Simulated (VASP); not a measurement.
A run of VASP 6.6.1 is set up as follows.

Contents of INCAR:

```
PREC = Accurate
ENCUT = 400
EDIFF = 1E-6
ISMEAR = 0
SIGMA = 0.02
LREAL = F
LASPH = T
NELM = 120
ALGO = Normal
ISIF = 2
LWAVE = F
LCHARG = F
LDIPOL = T
IDIPOL = 3
DIPOL = 0.5 0.5 0.500
GGA = PE
IVDW = 12
NBANDS = 16
GGA_COMPAT = F
NELMDL = -8
```

KPOINTS

```
regular mesh
0
Gamma
  9 9 1
```

POSCAR

```
InSb
1.0
    4.7280000000      0.0000000000      0.0000000000
   -2.3640000000      4.0945681091      0.0000000000
    0.0000000000      0.0000000000     28.0000000000
In Sb
1 1
Direct
    0.3333333333      0.6666666667      0.5177857143
    0.6666666667      0.3333333333      0.4822142857
```

Potentials or basis: VASP PAW PBE potentials, release 64 (In_d, Sb).

Command:

```sh
$ cat potpaw_PBE.64/In_d/POTCAR potpaw_PBE.64/Sb/POTCAR > POTCAR
$ mpirun -np 1 vasp_std > vasp.out
```

(1) What does it give for the dispersion energy per atom?

(2) Estimate the largest force.

Results:

(1) -0.135 eV.

(2) 0.689 eV/Å.

The PBE+D3(BJ) single point behind this (2 atoms in its input) took 2.2 min on one MPI rank of Intel Xeon 8481C. The host was shared with other jobs, which can slow a run.
